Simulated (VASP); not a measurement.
# NaLa3 (Pm-3m) in VASP: single point with revPBE

Aim: the single point of NaLa3 with revPBE.

All numbers are computed with VASP 6.6.1; they aren't measurements. Logs are shortened: lines on timing, memory, paths and dates and some standing lists are left out, and cuts for length are marked.

## Step 1: The cell of the first run

Symmetry: Pm-3m, No. 221, cubic system. The conventional cell has a = 5.338 Å, b = 5.338 Å, c = 5.338 Å, α = 90.00°, β = 90.00°, γ = 90.00°. Na (site symmetry m-3m) has 12 La at 3.77 Å within 5.0 Å. La (site symmetry 4/mmm) has 4 Na at 3.77 Å and 8 La at 3.77 Å within 5.0 Å.

## Step 2: Single point, revPBE

Input file INCAR:

```
PREC = Accurate
ENCUT = 500
EDIFF = 1E-6
ISMEAR = -1
SIGMA = 0.05
LREAL = F
LASPH = T
NELM = 200
ALGO = Normal
ISIF = 2
LWAVE = F
LCHARG = F
GGA = RE
NBANDS = 28
GGA_COMPAT = F
LMAXMIX = 6
```

Input file KPOINTS:

```
Automatic mesh
0
Gamma
  5 5 5
```

Input file POSCAR:

```
NaLa3
1.0
    5.3383502001      0.0000000000      0.0000000000
    0.0000000000      5.3383502001      0.0000000000
    0.0000000000      0.0000000000      5.3383502001
Na La
1 3
Direct
    0.0000000000      0.0000000000      0.0000000000
    0.5000000000      0.0000000000      0.5000000000
    0.0000000000      0.5000000000      0.5000000000
    0.5000000000      0.5000000000      0.0000000000
```

Potentials or basis: VASP PAW PBE potentials, release 64 (Na_pv, La).

Launch:

```sh
$ cat potpaw_PBE.64/Na_pv/POTCAR potpaw_PBE.64/La/POTCAR > POTCAR
$ mpirun -np 1 vasp_std > vasp.out
```

OUTCAR:

```text
PREC = Accurate
   ENCUT = 500
   EDIFF = 1E-6
   ISMEAR = -1
   LREAL = F
   LASPH = T
   NELM = 200
   ISIF = 2
   GGA = RE

 ion  position               nearest neighbor table
   1  0.000  0.000  0.000-
   2  0.500  0.000  0.500-
   3  0.000  0.500  0.500-
   4  0.500  0.500  0.000-

  LATTYP: Found a simple cubic cell.
 ALAT       =     5.3383502001

  Lattice vectors:

 A1 = (   5.3383502001,   0.0000000000,   0.0000000000)
 A2 = (   0.0000000000,   5.3383502001,   0.0000000000)
 A3 = (   0.0000000000,   0.0000000000,   5.3383502001)

Analysis of symmetry for initial positions (statically):
=====================================================================
 Subroutine PRICEL returns:
 Original cell was already a primitive cell.

 Routine SETGRP: Setting up the symmetry group for a
 simple cubic supercell.

 Subroutine GETGRP returns: Found 48 space group operations
 (whereof 48 operations were pure point group operations)
 out of a pool of 48 trial point group operations.

The static configuration has the point symmetry O_h .

Analysis of symmetry for dynamics (positions and initial velocities):
=====================================================================
 Subroutine PRICEL returns:
 Original cell was already a primitive cell.

 Routine SETGRP: Setting up the symmetry group for a
 simple cubic supercell.

 Subroutine GETGRP returns: Found 48 space group operations
 (whereof 48 operations were pure point group operations)
 out of a pool of 48 trial point group operations.

The dynamic configuration has the point symmetry O_h .

 Subroutine INISYM returns: Found 48 space group operations
 (whereof 48 operations are pure point group operations),
 and found     1 'primitive' translations

----------------------------------------------------------------------------------------

                                     Primitive cell

  volume of cell :     152.1322

  direct lattice vectors                    reciprocal lattice vectors
     5.338350200  0.000000000  0.000000000     0.187323792  0.000000000  0.000000000
     0.000000000  5.338350200  0.000000000     0.000000000  0.187323792  0.000000000
[... 67 lines left out ...]
   ICHARG =      2    charge: 1-file 2-atom 10-const
   ISPIN  =      1    spin polarized calculation?
   LNONCOLLINEAR =      F non collinear calculations
   LSORBIT =      F    spin-orbit coupling
   LASPH  =      T    aspherical Exc in radial PAW
   ENCUT  =  500.0 eV  36.75 Ry    6.06 a.u.   9.73  9.73  9.73*2*pi/ulx,y,z
   NELM   =    200;   NELMIN=  2; NELMDL= -5     # of ELM steps
   EDIFF  = 0.1E-05   stopping-criterion for ELM
   LREAL  =      F    real-space projection
   EDIFFG = 0.1E-04   stopping-criterion for IOM
   NSW    =      0    number of steps for IOM
   IBRION =     -1    ionic relax: 0-MD 1-quasi-New 2-CG
   NFREE  =      0    steps in history (QN), initial steepest desc. (CG)
   ISIF   =      2    stress and relaxation
   ISYM   =      2    0-nonsym 1-usesym 2-fastsym
   POTIM  = 0.5000    time-step for ionic-motion
   TEBEG  =    0.0;   TEEND  =   0.0 temperature during run
   PSTRESS=    0.0 pullay stress
   NELECT =      40.0000    total number of electrons
   NUPDOWN=      -1.0000    fix difference up-down
   EMIN   =  10.00;   EMAX   =-10.00  energy-range for DOS
   EFERMI =   0.00;   METHOD = LEGACY
   ISMEAR =    -1;   SIGMA  =   0.05  broadening in eV -4-tet -1-fermi 0-gaus
   EFERMI_NEDOS =   21; number of points for ismear=-14 and -15
   IALGO  =     38    algorithm
   IMIX   =      4    mixing-type and parameters
     AMIX     =   0.40;   BMIX     =  1.00
     AMIX_MAG =   1.60;   BMIX_MAG =  1.00
  volume/ion in A,a.u.               =      38.03       256.66
  Fermi-wavevector in a.u.,A,eV,Ry     =   1.048788  1.981922 14.965818  1.099957
  Thomas-Fermi vector in A             =   2.183724
   LORBIT       =      0    0 simple, 1 ext, 2 COOP (PROOUT), +10 PAW based schemes
   GGA     = RE    functional components
   LHFCALC =     F    Hartree Fock is set to
   AEXX    =    0.0000 exact exchange contribution
   IVDW    =     0    specifies the selected vdW correction
   LEPSILON=     F    determine dielectric tensor
   LRPA    =     F    only Hartree local field effects (RPA)
 non-spin polarized calculation
  energy-cutoff  :      500.00
  volume of cell :      152.13
 maximum number of plane-waves:      3887
 NGX is ok and might be reduce to    40

 number of electron      39.9999968 magnetization

 Free energy of the ion-electron system (eV)
  ---------------------------------------------------
  ext. energy  EPLUGINS =         0.00000000
  ---------------------------------------------------
  free energy    TOTEN  =       -14.14548728 eV

  energy without entropy =      -14.08152791  energy(sigma->0) =      -14.11350760

 E-fermi :   5.8038     XC(G=0):  -8.7117

 val. band max:        5.7006892880   @ k =   0.4000   0.2000   0.0000
 cond. band min:       5.8097183992   @ k =   0.2000   0.2000   0.2000
 fundamental gap:      0.1090291112
 Fermi energy:         5.8037969430

 k-point     1 :       0.0000    0.0000    0.0000
  band No.  band energies     occupation
      1     -27.3120      2.00000
      2     -27.1394      2.00000
      3     -27.1394      2.00000
      4     -17.8680      2.00000
      5     -17.8680      2.00000
      6     -17.8680      2.00000
[... 299 lines left out ...]
     27       7.1547      0.00000
     28       7.2948      0.00000

------------------------ aborting loop because EDIFF is reached ----------------------------------------

  FORCE on cell =-STRESS in cart. coord.  units (eV):
  Direction    XX          YY          ZZ          XY          YZ          ZX
  --------------------------------------------------------------------------------------
  -------------------------------------------------------------------------------------
  Total        0.0284412      0.0284412      0.0284412     -0.0000000      0.0000000     -0.0000000
  in kB        0.2995284      0.2995284      0.2995284     -0.0000000      0.0000000     -0.0000000
  external PRESSURE =       0.2995284 kB  Pullay stress =       0.0000000 kB

 VOLUME and BASIS-vectors are now :
 -----------------------------------------------------------------------------
  energy-cutoff  :      500.00
  volume of cell :      152.13
      direct lattice vectors                 reciprocal lattice vectors
     5.338350200  0.000000000  0.000000000     0.187323792  0.000000000  0.000000000
     0.000000000  5.338350200  0.000000000     0.000000000  0.187323792  0.000000000
     0.000000000  0.000000000  5.338350200     0.000000000  0.000000000  0.187323792

 POSITION                                       TOTAL-FORCE (eV/Angst)
 -----------------------------------------------------------------------------------
      0.00000      0.00000      0.00000         0.000000      0.000000      0.000000
      2.66918      0.00000      2.66918         0.000000      0.000000      0.000000
      0.00000      2.66918      2.66918         0.000000      0.000000      0.000000
      2.66918      2.66918      0.00000         0.000000      0.000000      0.000000
 -----------------------------------------------------------------------------------
    total drift:                                0.000000     -0.000000     -0.000000

  FREE ENERGIE OF THE ION-ELECTRON SYSTEM (eV)
  ---------------------------------------------------
  free  energy   TOTEN  =       -14.1454872808 eV

  energy  without entropy=      -14.0815279098  energy(sigma->0) =      -14.11350760
```

stdout:

```text
POSCAR found type information on POSCAR NaLa
 POSCAR found :  2 types and       4 ions
 scaLAPACK will be used
 -----------------------------------------------------------------------------
|                                                                             |
|                                                                             |
|     You enforced a specific xc type in the INCAR file but a different       |
|     I HOPE YOU KNOW WHAT YOU ARE DOING!                                     |
|                                                                             |
 -----------------------------------------------------------------------------

 LDA part: xc-table for (Slater+PW92), standard interpolation
 POSCAR, INCAR and KPOINTS ok, starting setup
 FFT: planning ... GRIDC
 FFT: planning ... GRID_SOFT
 FFT: planning ... GRID
 WAVECAR not read
 entering main loop
```

Wall time 69 s (1 thread of Intel Xeon (Emerald Rapids), shared host); peak memory 0.25 GiB.

What came out:

- Free energy: -14.1455 eV
- Pressure: 0.0 GPa
- Band gap on the k mesh: zero (bands 20 and 21 overlap by 1.27 eV)

Levels at points of the mesh, in eV from the Fermi level:
```csv
k point,band 17,band 18,band 19,band 20,band 21,band 22,band 23,band 24
"(0.00, 0.00, 0.00)",-1.98,-0.82,-0.82,-0.65,-0.65,-0.65,1.27,1.40
```

Caveat: the PAW data sets were made with another functional, which shifts forces and pressure a little; spin-orbit coupling is left out, which moves the levels of the heavy elements.

The gap in the log of VASP goes by the Fermi energy; the results here count the filled bands.